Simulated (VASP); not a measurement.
# Sn (I4_1/amd) in VASP: further runs

Runs on Sn. Level: PBE. Tasks: single point.

Program: VASP 6.6.1. These are calculated values, not measurements. Logs are shortened: lines on timing, memory, paths and dates and some standing lists are left out, and cuts for length are marked.

### Step 1. The cell of the first run

The structure is tetragonal, space group I4_1/amd (No. 141). Conventional cell: a = 5.713 Å, b = 5.713 Å, c = 3.116 Å, α = 90.00°, β = 90.00°, γ = 90.00°. Within 3.9 Å of Sn (site symmetry -4m2) lie 10 Sn at 2.96 to 3.69 Å.

### Step 2. Single point, PBE (25.43 Å³/atom)

File INCAR:

```
PREC     = Accurate       # precision mode
ENCUT    = 520            # plane-wave cutoff, eV
EDIFF    = 1E-7           # SCF threshold, eV
ISMEAR   = -1             # smearing method
SIGMA    = 0.05           # smearing width, eV
LREAL    = False          # projectors in reciprocal space
LASPH    = True           # aspherical terms in the spheres
NELM     = 100            # most SCF steps
ALGO     = Normal         # electronic algorithm
ISIF     = 2              # what is computed and relaxed
LWAVE    = False          # write WAVECAR
LCHARG   = True           # write CHGCAR
GGA      = PE             # functional
LELF     = True           # ELF
LVHAR    = True         
NBANDS   = 21             # bands
```

File KPOINTS:

```
Automatic mesh
0
Gamma
  15 15 15
```

File POSCAR:

```
Sn
1.0
   -2.8563261551      2.8563261551      1.5581786438
    2.8563261551     -2.8563261551      1.5581786438
    2.8563261551      2.8563261551     -1.5581786438
Sn
2
Direct
    0.0000000000      0.0000000000      0.0000000000
    0.7500000000      0.2500000000      0.5000000000
```

Potentials or basis: VASP PAW PBE potentials, release 64 (Sn_d).

Launch:

```console
$ cat potpaw_PBE.64/Sn_d/POTCAR > POTCAR
$ mpirun -np 1 vasp_std > vasp.out
```

OUTCAR:

```text
PREC = Accurate
   ENCUT = 520
   EDIFF = 1E-7
   ISMEAR = -1
   LREAL = False
   LASPH = True
   NELM = 100
   ISIF = 2
   GGA = PE

 ion  position               nearest neighbor table
   1  0.000  0.000  0.000-   2 2.96   2 2.96   2 2.96   2 2.96   2 3.69   2 3.69   2 3.69   2 3.69

   2  0.750  0.250  0.500-   1 2.96   1 2.96   1 2.96   1 2.96   1 3.69   1 3.69   1 3.69   1 3.69

  LATTYP: Found a body centered tetragonal cell.
 ALAT       =     5.7126523102
 C/A-ratio  =     0.5455184594

  Lattice vectors:

 A1 = (  -2.8563261551,   2.8563261551,   1.5581786438)
 A2 = (   2.8563261551,  -2.8563261551,   1.5581786438)
 A3 = (   2.8563261551,   2.8563261551,  -1.5581786438)

Analysis of symmetry for initial positions (statically):
=====================================================================
 Subroutine PRICEL returns:
 Original cell was already a primitive cell.

 Routine SETGRP: Setting up the symmetry group for a
 body centered tetragonal supercell.

 Subroutine GETGRP returns: Found 16 space group operations
 (whereof  8 operations were pure point group operations)
 out of a pool of 16 trial point group operations.

The static configuration has the point symmetry D_2d.
 The point group associated with its full space group is D_4h.

Analysis of symmetry for dynamics (positions and initial velocities):
=====================================================================
 Subroutine PRICEL returns:
 Original cell was already a primitive cell.

 Routine SETGRP: Setting up the symmetry group for a
 body centered tetragonal supercell.

 Subroutine GETGRP returns: Found 16 space group operations
 (whereof  8 operations were pure point group operations)
 out of a pool of 16 trial point group operations.

The dynamic configuration has the point symmetry D_2d.
 The point group associated with its full space group is D_4h.

 Subroutine INISYM returns: Found 16 space group operations
 (whereof  8 operations are pure point group operations),
 and found     1 'primitive' translations

----------------------------------------------------------------------------------------

                                     Primitive cell

  volume of cell :      50.8502

  direct lattice vectors                    reciprocal lattice vectors
    -2.856326155  2.856326155  1.558178644     0.000000000  0.175050037  0.320887468
     2.856326155 -2.856326155  1.558178644     0.175050037  0.000000000  0.320887468
     2.856326155  2.856326155 -1.558178644     0.175050037  0.175050037  0.000000000

  length of vectors
     4.329563361  4.329563361  4.329563361     0.365528772  0.365528772  0.247558137

  position of ions in fractional coordinates (direct lattice)
     0.000000000  0.000000000  0.000000000
     0.750000000  0.250000000  0.500000000

  ion indices of the primitive-cell ions
   primitive index   ion index
                 1           1
                 2           2

----------------------------------------------------------------------------------------

 KPOINTS: Automatic mesh

Automatic generation of k-mesh.
 Grid dimensions read from file:
 generate k-points for:   15   15   15

 Generating k-lattice:

  Cartesian coordinates                     Fractional coordinates (reciprocal lattice)
     0.000000000  0.011670002  0.021392498     0.066666667  0.000000000  0.000000000
     0.011670002  0.000000000  0.021392498     0.000000000  0.066666667  0.000000000
     0.011670002  0.011670002  0.000000000     0.000000000  0.000000000  0.066666667

  Length of vectors
     0.024368585  0.024368585  0.016503876

  Shift w.r.t. Gamma in fractional coordinates (k-lattice)
     0.000000000  0.000000000  0.000000000

 Subroutine IBZKPT returns following result:
 ===========================================

 Found    288 irreducible k-points:

 Following reciprocal coordinates:
            Coordinates               Weight
  0.000000  0.000000  0.000000      1.000000
  0.066667  0.000000 -0.000000      8.000000
  0.133333  0.000000 -0.000000      8.000000
  0.200000  0.000000 -0.000000      8.000000
  0.266667  0.000000 -0.000000      8.000000
  0.333333  0.000000 -0.000000      8.000000
[... 16 lines left out ...]
  0.133333  0.133333 -0.000000      8.000000
  0.200000  0.133333 -0.000000     16.000000
 [... further k-points ...]
   k-points           NKPTS =    288   k-points in BZ     NKDIM =    288   number of bands    NBANDS=     21
   number of dos      NEDOS =    301   number of ions     NIONS =      2
   total plane-waves  NPLWV =  32768
   dimension x,y,z NGX =    32 NGY =   32 NGZ =   32
   dimension x,y,z NGXF=    64 NGYF=   64 NGZF=   64
   ions per type =               2
   NGX,Y,Z   is equivalent  to a cutoff of  12.29, 12.29, 12.29 a.u.
   NGXF,Y,Z  is equivalent  to a cutoff of  24.57, 24.57, 24.57 a.u.
 SYSTEM =  unknown system
   PREC   = accura    normal or accurate (medium, high low for compatibility)
   ISTART =      0    job   : 0-new  1-cont  2-samecut
   ICHARG =      2    charge: 1-file 2-atom 10-const
   ISPIN  =      1    spin polarized calculation?
   LNONCOLLINEAR =      F non collinear calculations
   LSORBIT =      F    spin-orbit coupling
   LASPH  =      T    aspherical Exc in radial PAW
   ENCUT  =  520.0 eV  38.22 Ry    6.18 a.u.   8.05  8.05  8.05*2*pi/ulx,y,z
   NELM   =    100;   NELMIN=  2; NELMDL= -5     # of ELM steps
   EDIFF  = 0.1E-06   stopping-criterion for ELM
   LREAL  =      F    real-space projection
   EDIFFG = 0.1E-05   stopping-criterion for IOM
   NSW    =      0    number of steps for IOM
   IBRION =     -1    ionic relax: 0-MD 1-quasi-New 2-CG
   NFREE  =      0    steps in history (QN), initial steepest desc. (CG)
   ISIF   =      2    stress and relaxation
   ISYM   =      2    0-nonsym 1-usesym 2-fastsym
   POTIM  = 0.5000    time-step for ionic-motion
   TEBEG  =    0.0;   TEEND  =   0.0 temperature during run
   PSTRESS=    0.0 pullay stress
   NELECT =      28.0000    total number of electrons
   NUPDOWN=      -1.0000    fix difference up-down
   EMIN   =  10.00;   EMAX   =-10.00  energy-range for DOS
   EFERMI =   0.00;   METHOD = LEGACY
   ISMEAR =    -1;   SIGMA  =   0.05  broadening in eV -4-tet -1-fermi 0-gaus
   EFERMI_NEDOS =   21; number of points for ismear=-14 and -15
   IALGO  =     38    algorithm
   IMIX   =      4    mixing-type and parameters
     AMIX     =   0.40;   BMIX     =  1.00
     AMIX_MAG =   1.60;   BMIX_MAG =  1.00
  volume/ion in A,a.u.               =      25.43       171.58
  Fermi-wavevector in a.u.,A,eV,Ry     =   1.341827  2.535686 24.497290  1.800500
  Thomas-Fermi vector in A             =   2.470030
   LORBIT       =      0    0 simple, 1 ext, 2 COOP (PROOUT), +10 PAW based schemes
   GGA     = PE    functional components
   LHFCALC =     F    Hartree Fock is set to
   AEXX    =    0.0000 exact exchange contribution
   IVDW    =     0    specifies the selected vdW correction
   LEPSILON=     F    determine dielectric tensor
   LRPA    =     F    only Hartree local field effects (RPA)
 non-spin polarized calculation
  energy-cutoff  :      520.00
  volume of cell :       50.85
 maximum number of plane-waves:      1386
   NGX = 17   NGY = 17   NGZ = 17

 number of electron      28.0000019 magnetization

 Free energy of the ion-electron system (eV)
  ---------------------------------------------------
  ext. energy  EPLUGINS =         0.00000000
  ---------------------------------------------------
  free energy    TOTEN  =        -7.49727616 eV

  energy without entropy =       -7.49037013  energy(sigma->0) =       -7.49382315

 E-fermi :   8.8200     XC(G=0): -10.6161

 val. band max:        8.8133490571   @ k =  -0.3333   0.4667   0.0667
 cond. band min:       8.8279769415   @ k =  -0.1333  -0.2000   0.1333
 fundamental gap:      0.0146278844
 Fermi energy:         8.8200280002

 k-point     1 :       0.0000    0.0000    0.0000
  band No.  band energies     occupation
      1     -12.9577      2.00000
      2     -12.8525      2.00000
      3     -12.8102      2.00000
      4     -12.7903      2.00000
      5     -12.6075      2.00000
      6     -12.6075      2.00000
[... 13 lines left out ...]
     20      19.0050      0.00000
     21      19.6762      0.00000

 k-point     2 :       0.0667    0.0000   -0.0000
  band No.  band energies     occupation
      1     -12.9543      2.00000
      2     -12.8418      2.00000
      3     -12.8061      2.00000
      4     -12.7774      2.00000
      5     -12.6161      2.00000
      6     -12.6151      2.00000
[... 13 lines left out ...]
     20      18.6629      0.00000
     21      18.7425      0.00000

 k-point     3 :       0.1333    0.0000   -0.0000
  band No.  band energies     occupation
      1     -12.9442      2.00000
      2     -12.8127      2.00000
      3     -12.7945      2.00000
      4     -12.7444      2.00000
      5     -12.6355      2.00000
      6     -12.6265      2.00000
[... 13 lines left out ...]
     20      17.5343      0.00000
     21      17.6465      0.00000

 k-point     4 :       0.2000    0.0000   -0.0000
  band No.  band energies     occupation
      1     -12.9284      2.00000
      2     -12.7776      2.00000
      3     -12.7751      2.00000
      4     -12.7105      2.00000
      5     -12.6597      2.00000
      6     -12.6251      2.00000
[... 13 lines left out ...]
     20      16.6464      0.00000
     21      17.4553      0.00000

 k-point     5 :       0.2667    0.0000   -0.0000
  band No.  band energies     occupation
      1     -12.9099      2.00000
      2     -12.7598      2.00000
      3     -12.7467      2.00000
      4     -12.7045      2.00000
      5     -12.6824      2.00000
      6     -12.6294      2.00000
[... 13 lines left out ...]
     20      15.9910      0.00000
     21      17.9254      0.00000
[... 382 lines left out ...]
     20      18.7366      0.00000
     21      18.9647      0.00000

 k-point    22 :      -0.0667    0.0667    0.0000
  band No.  band energies     occupation
      1     -12.9532      2.00000
      2     -12.8534      2.00000
      3     -12.8063      2.00000
      4     -12.7931      2.00000
      5     -12.6096      2.00000
      6     -12.6050      2.00000
[... 13 lines left out ...]
     20      19.2822      0.00000
     21      19.5918      0.00000

 k-point    23 :       0.1333    0.1333   -0.0000
  band No.  band energies     occupation
      1     -12.9216      2.00000
      2     -12.7681      2.00000
      3     -12.7427      2.00000
      4     -12.6856      2.00000
      5     -12.6644      2.00000
      6     -12.6494      2.00000
[... 13 lines left out ...]
     20      16.4043      0.00000
     21      16.7538      0.00000

 k-point    24 :       0.2000    0.1333   -0.0000
  band No.  band energies     occupation
      1     -12.9070      2.00000
      2     -12.7526      2.00000
      3     -12.7445      2.00000
      4     -12.6886      2.00000
      5     -12.6809      2.00000
      6     -12.6591      2.00000
[... 13 lines left out ...]
     20      16.1551      0.00000
     21      17.1593      0.00000

 [... further k-points ...]

------------------------ aborting loop because EDIFF is reached ----------------------------------------

  FORCE on cell =-STRESS in cart. coord.  units (eV):
  Direction    XX          YY          ZZ          XY          YZ          ZX
  --------------------------------------------------------------------------------------
  -------------------------------------------------------------------------------------
  Total        2.3064557      2.3064557      1.9260614      0.0000000      0.0000000      0.0000000
  in kB       72.6712909     72.6712909     60.6859112      0.0000000      0.0000000      0.0000000
  external PRESSURE =      68.6761643 kB  Pullay stress =       0.0000000 kB

 VOLUME and BASIS-vectors are now :
 -----------------------------------------------------------------------------
  energy-cutoff  :      520.00
  volume of cell :       50.85
      direct lattice vectors                 reciprocal lattice vectors
    -2.856326155  2.856326155  1.558178644     0.000000000  0.175050037  0.320887468
     2.856326155 -2.856326155  1.558178644     0.175050037  0.000000000  0.320887468
     2.856326155  2.856326155 -1.558178644     0.175050037  0.175050037  0.000000000

 POSITION                                       TOTAL-FORCE (eV/Angst)
 -----------------------------------------------------------------------------------
      0.00000      0.00000      0.00000        -0.000000     -0.000000     -0.000000
     -0.00000      2.85633      0.77909         0.000000      0.000000      0.000000
 -----------------------------------------------------------------------------------
    total drift:                                0.000000     -0.000000      0.000000

  FREE ENERGIE OF THE ION-ELECTRON SYSTEM (eV)
  ---------------------------------------------------
  free  energy   TOTEN  =        -7.4972761604 eV

  energy  without entropy=       -7.4903701307  energy(sigma->0) =       -7.49382315
```

Run time: 4.8 min. Hardware: 1 thread of AMD EPYC 7R13 (Zen 3), shared host; peak memory 0.32 GiB.

What came out:

* Free energy: -7.4973 eV
* Pressure: 6.9 GPa
* Band gap on the k mesh: zero (bands 14 and 15 overlap by 4.65 eV)

Stress tensor (GPa, compression positive):
```
7.27 0.00 0.00
0.00 7.27 0.00
0.00 0.00 6.07
```

Caveat: the cell stands under pressure; spin-orbit coupling is left out, which moves the levels of the heavy elements.

### Step 3. Single point, PBE (25.44 Å³/atom)

File INCAR:

```
PREC = Accurate ; ENCUT = 520
EDIFF = 1E-6 ; ISMEAR = -1
SIGMA = 0.05 ; LREAL = F
LASPH = T ; NELM = 60
ALGO = Normal ; ISIF = 2
LWAVE = F ; LCHARG = F
GGA = PE ; NBANDS = 21
```

KPOINTS is that of step 2.

File POSCAR:

```
Sn
1.0
   -2.8568325061      2.8568325061      1.5584548677
    2.8568325061     -2.8568325061      1.5584548677
    2.8568325061      2.8568325061     -1.5584548677
Sn
2
Direct
    0.0000000000      0.0000000000      0.0000000000
    0.7500000000      0.2500000000      0.5000000000
```

Potentials or basis: VASP PAW PBE potentials, release 64 (Sn_d).

Launch:

```console
$ cat potpaw_PBE.64/Sn_d/POTCAR > POTCAR
$ mpirun -np 1 vasp_std > vasp.out
```

Run time: 3.7 min. Hardware: 1 thread of AMD EPYC 7R13 (Zen 3), shared host; peak memory 0.32 GiB.

Results (log left out):

* Free energy: -7.4984 eV
* Pressure: 6.8 GPa
* Band gap on the k mesh: zero (bands 14 and 15 overlap by 4.64 eV)

Stress tensor (GPa, compression positive):
```
7.19 0.00 0.00
0.00 7.19 0.00
0.00 0.00 6.00
```

Levels at points of the mesh, in eV from the Fermi level:
| k point | band 12 | band 13 | band 14 | band 15 | band 16 | band 17 |
| --- | --- | --- | --- | --- | --- | --- |
| (0.00, 0.00, 0.00) | -3.43 | -2.16 | -2.16 | 2.87 | 6.56 | 6.56 |

Caveat: the cell stands under pressure; spin-orbit coupling is left out, which moves the levels of the heavy elements.

(Continued in part 2 of 2.)
